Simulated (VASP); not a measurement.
# Sn2PbSe3 (P-3m1) in VASP: single point with LDA

Aim: the single point of Sn2PbSe3 with LDA.

All numbers are computed with VASP 6.6.1; they aren't measurements. Logs are shortened: lines on timing, memory, paths and dates and some standing lists are left out, and cuts for length are marked.

## 1. The cell of the first run

Symmetry: P-3m1, No. 164, trigonal system. The conventional cell has a = 4.296 Å, b = 4.296 Å, c = 10.527 Å, α = 90.00°, β = 90.00°, γ = 120.00°. Sn (site symmetry 3m) has 6 Se at 3.02 Å within 4.0 Å. Pb (site symmetry -3m) has 6 Se at 3.08 Å within 4.1 Å. Se (site symmetry 3m) has 3 Sn at 3.02 Å and 3 Pb at 3.08 Å within 4.0 Å. Within 4.0 Å of Se (site symmetry -3m) lie 6 Sn at 3.02 Å.

## 2. Single point, LDA

INCAR

```
SYSTEM = Sn2PbSe3
PREC     = Accurate       ! precision mode
ENCUT    = 500            ! plane-wave cutoff, eV
EDIFF    = 1E-6           ! SCF threshold, eV
ISMEAR   = 0              ! smearing method
SIGMA    = 0.01           ! smearing width, eV
LREAL    = .False.        ! projectors in reciprocal space
LASPH    = .True.         ! aspherical terms in the spheres
NELM     = 120            ! most SCF steps
ALGO     = Normal         ! electronic algorithm
ISIF     = 2              ! what is computed and relaxed
LWAVE    = .False.        ! write WAVECAR
LCHARG   = .False.        ! write CHGCAR
GGA      = CA             ! functional
NBANDS   = 39             ! bands
GGA_COMPAT= .False.
```

KPOINTS

```
Automatic mesh
0
Gamma
  6 6 2
  0 0 0
```

POSCAR

```
Sn2PbSe3
1.0
    4.2964200000      0.0000000000      0.0000000000
   -2.1482100000      3.7208000000      0.0000000000
    0.0000000000      0.0000000000     10.5274100000
Sn Pb Se
2 1 3
Direct
    0.3333333333      0.6666666667      0.6638100000
    0.6666666667      0.3333333333      0.3361900000
    0.0000000000      0.0000000000      0.0000000000
    0.3333333333      0.6666666667      0.1732400000
    0.6666666667      0.3333333333      0.8267600000
    0.0000000000      0.0000000000      0.5000000000
```

Potentials or basis: VASP PAW LDA potentials, release 64 (Sn_d, Pb_d, Se).

The run is started by

```
cat potpaw_LDA.64/Sn_d/POTCAR potpaw_LDA.64/Pb_d/POTCAR potpaw_LDA.64/Se/POTCAR > POTCAR
mpirun -np 1 vasp_std > vasp.out
```

OUTCAR:

```text
SYSTEM = Sn2PbSe3
   PREC = Accurate
   ENCUT = 500
   EDIFF = 1E-6
   ISMEAR = 0
   LREAL = .False.
   LASPH = .True.
   NELM = 120
   ISIF = 2
   GGA = CA

 ion  position               nearest neighbor table
   1  0.333  0.667  0.664-   5 3.02   5 3.02   5 3.02   6 3.02   6 3.02   6 3.02
   2  0.667  0.333  0.336-   4 3.02   4 3.02   4 3.02   6 3.02   6 3.02   6 3.02
   3  0.000  0.000  0.000-   4 3.08   5 3.08   5 3.08   4 3.08   5 3.08   4 3.08
   4  0.333  0.667  0.173-   2 3.02   2 3.02   2 3.02   3 3.08   3 3.08   3 3.08
   5  0.667  0.333  0.827-   1 3.02   1 3.02   1 3.02   3 3.08   3 3.08   3 3.08
   6  0.000  0.000  0.500-   1 3.02   2 3.02   2 3.02   1 3.02   2 3.02   1 3.02

  LATTYP: Found a hexagonal cell.
 ALAT       =     4.2964200000
 C/A-ratio  =     2.4502748800

  Lattice vectors:

 A1 = (   4.2964200000,   0.0000000000,   0.0000000000)
 A2 = (  -2.1482100000,   3.7208000000,   0.0000000000)
 A3 = (   0.0000000000,   0.0000000000,  10.5274100000)

Analysis of symmetry for initial positions (statically):
=====================================================================
 Subroutine PRICEL returns:
 Original cell was already a primitive cell.

 Routine SETGRP: Setting up the symmetry group for a
 hexagonal supercell.

 Subroutine GETGRP returns: Found 12 space group operations
 (whereof 12 operations were pure point group operations)
 out of a pool of 24 trial point group operations.

The static configuration has the point symmetry D_3d.

Analysis of symmetry for dynamics (positions and initial velocities):
=====================================================================
 Subroutine PRICEL returns:
 Original cell was already a primitive cell.

 Routine SETGRP: Setting up the symmetry group for a
 hexagonal supercell.

 Subroutine GETGRP returns: Found 12 space group operations
 (whereof 12 operations were pure point group operations)
 out of a pool of 24 trial point group operations.

The dynamic configuration has the point symmetry D_3d.

 Subroutine INISYM returns: Found 12 space group operations
 (whereof 12 operations are pure point group operations),
 and found     1 'primitive' translations

----------------------------------------------------------------------------------------

                                     Primitive cell

  volume of cell :     168.2924

  direct lattice vectors                    reciprocal lattice vectors
     4.296420000  0.000000000  0.000000000     0.232751919  0.134379703  0.000000000
    -2.148210000  3.720800000  0.000000000     0.000000000  0.268759407  0.000000000
     0.000000000  0.000000000 10.527410000     0.000000000  0.000000000  0.094990126
[... 87 lines left out ...]
   ISIF   =      2    stress and relaxation
   ISYM   =      2    0-nonsym 1-usesym 2-fastsym
   POTIM  = 0.5000    time-step for ionic-motion
   TEBEG  =    0.0;   TEEND  =   0.0 temperature during run
   PSTRESS=    0.0 pullay stress
   NELECT =      60.0000    total number of electrons
   NUPDOWN=      -1.0000    fix difference up-down
   EMIN   =  10.00;   EMAX   =-10.00  energy-range for DOS
   EFERMI =   0.00;   METHOD = LEGACY
   ISMEAR =     0;   SIGMA  =   0.01  broadening in eV -4-tet -1-fermi 0-gaus
   EFERMI_NEDOS =   21; number of points for ismear=-14 and -15
   IALGO  =     38    algorithm
   IMIX   =      4    mixing-type and parameters
     AMIX     =   0.40;   BMIX     =  1.00
     AMIX_MAG =   1.60;   BMIX_MAG =  1.00
  volume/ion in A,a.u.               =      28.05       189.28
  Fermi-wavevector in a.u.,A,eV,Ry     =   1.160835  2.193660 18.334357  1.347537
  Thomas-Fermi vector in A             =   2.297413
   LORBIT       =      0    0 simple, 1 ext, 2 COOP (PROOUT), +10 PAW based schemes
   GGA     = CA    functional components
   LHFCALC =     F    Hartree Fock is set to
   AEXX    =    0.0000 exact exchange contribution
   IVDW    =     0    specifies the selected vdW correction
   LEPSILON=     F    determine dielectric tensor
   LRPA    =     F    only Hartree local field effects (RPA)
 non-spin polarized calculation
 Gauss-broadening in eV      SIGMA  =   0.01
  energy-cutoff  :      500.00
  volume of cell :      168.29
 maximum number of plane-waves:      4298
 NGX is ok and might be reduce to    32

 number of electron      60.0000002 magnetization

 Free energy of the ion-electron system (eV)
  ---------------------------------------------------
  ext. energy  EPLUGINS =         0.00000000
  ---------------------------------------------------
  free energy    TOTEN  =       -28.35315837 eV

  energy without entropy =      -28.35315837  energy(sigma->0) =      -28.35315837

 E-fermi :   5.1891     XC(G=0):  -9.8235

 val. band max:        5.1147157602   @ k =   0.5000  -0.0000   0.5000
 cond. band min:       5.4242221603   @ k =   0.0000   0.0000   0.5000
 fundamental gap:      0.3095064002
 Fermi energy:         5.1891325097

 k-point     1 :       0.0000    0.0000    0.0000
  band No.  band energies     occupation
      1     -16.3175      2.00000
      2     -16.3175      2.00000
      3     -16.3137      2.00000
      4     -16.3137      2.00000
      5     -16.3110      2.00000
      6     -16.3100      2.00000
[... 577 lines left out ...]
     38       9.5568      0.00000
     39       9.6895      0.00000

------------------------ aborting loop because EDIFF is reached ----------------------------------------

  FORCE on cell =-STRESS in cart. coord.  units (eV):
  Direction    XX          YY          ZZ          XY          YZ          ZX
  --------------------------------------------------------------------------------------
  -------------------------------------------------------------------------------------
  Total       -3.7792514     -3.7792334     -3.6766184      0.0000000      0.0000000      0.0000000
  in kB      -35.9792224    -35.9790510    -35.0021355      0.0000000      0.0000000      0.0000000
  external PRESSURE =     -35.6534696 kB  Pullay stress =       0.0000000 kB

 VOLUME and BASIS-vectors are now :
 -----------------------------------------------------------------------------
  energy-cutoff  :      500.00
  volume of cell :      168.29
      direct lattice vectors                 reciprocal lattice vectors
     4.296420000  0.000000000  0.000000000     0.232751919  0.134379703  0.000000000
    -2.148210000  3.720800000  0.000000000     0.000000000  0.268759407  0.000000000
     0.000000000  0.000000000 10.527410000     0.000000000  0.000000000  0.094990126

 POSITION                                       TOTAL-FORCE (eV/Angst)
 -----------------------------------------------------------------------------------
     -0.00000      2.48053      6.98820         0.000000      0.000000     -0.007821
      2.14821      1.24027      3.53921        -0.000000      0.000000      0.007821
      0.00000      0.00000      0.00000         0.000000      0.000000      0.000000
     -0.00000      2.48053      1.82377        -0.000000     -0.000000      0.008254
      2.14821      1.24027      8.70364         0.000000      0.000000     -0.008254
      0.00000      0.00000      5.26370         0.000000      0.000000      0.000000
 -----------------------------------------------------------------------------------
    total drift:                               -0.000000     -0.000000     -0.000000

  FREE ENERGIE OF THE ION-ELECTRON SYSTEM (eV)
  ---------------------------------------------------
  free  energy   TOTEN  =       -28.3531583726 eV

  energy  without entropy=      -28.3531583726  energy(sigma->0) =      -28.35315837
```

OSZICAR:

```text
N       E                     dE             d eps       ncg     rms          rms(c)
DAV:   1     0.625149898776E+03    0.62515E+03   -0.26880E+04  1127   0.177E+03
DAV:   2     0.700696257353E+02   -0.55508E+03   -0.53779E+03  1092   0.513E+02
DAV:   3    -0.231976782097E+02   -0.93267E+02   -0.90425E+02  1349   0.191E+02
DAV:   4    -0.288072391121E+02   -0.56096E+01   -0.55402E+01  1282   0.487E+01
DAV:   5    -0.290227231635E+02   -0.21548E+00   -0.21494E+00  1541   0.104E+01    0.524E+00
DAV:   6    -0.283739123947E+02    0.64881E+00   -0.11641E+00  1477   0.628E+00    0.312E+00
DAV:   7    -0.283590397138E+02    0.14873E-01   -0.32203E-01  1447   0.205E+00    0.135E+00
DAV:   8    -0.283538977351E+02    0.51420E-02   -0.36154E-02  1438   0.129E+00    0.210E-01
DAV:   9    -0.283531224807E+02    0.77525E-03   -0.41669E-03  1373   0.428E-01    0.664E-02
DAV:  10    -0.283531530638E+02   -0.30583E-04   -0.45023E-04  1329   0.106E-01    0.308E-02
DAV:  11    -0.283531592036E+02   -0.61398E-05   -0.47404E-05  1476   0.383E-02    0.765E-03
DAV:  12    -0.283531583726E+02    0.83097E-06   -0.51030E-06  1175   0.131E-02
   1 F= -.28353158E+02 E0= -.28353158E+02  d E =-.253453E-27
```

stdout:

```text
POSCAR found type information on POSCAR SnPbSe
 POSCAR found :  3 types and       6 ions
 scaLAPACK will be used
 LDA part: xc-table for (Slater(with rela. corr.)+CA(PZ))
 , standard interpolation
 POSCAR, INCAR and KPOINTS ok, starting setup
 FFT: planning ... GRIDC
 FFT: planning ... GRID_SOFT
 FFT: planning ... GRID
 WAVECAR not read
 entering main loop
```

It took 2 min on 1 thread of Intel Xeon 8481C, shared host; peak memory 0.27 GiB.

What came out:

```
Free energy            : -28.3532 eV
Pressure               : -3.6 GPa
Largest force          : 0.008 eV/Å
Band gap on the k mesh : 0.31 eV
```

Forces on the atoms (eV/Å):
```
Sn   0.000  0.000 -0.008
Sn   0.000  0.000  0.008
Pb   0.000  0.000  0.000
Se   0.000  0.000  0.008
Se   0.000  0.000 -0.008
Se   0.000  0.000  0.000
```

Caveat: the cell stands under tension; spin-orbit coupling is left out, which moves the levels of the heavy elements. A k mesh can miss the band edges.
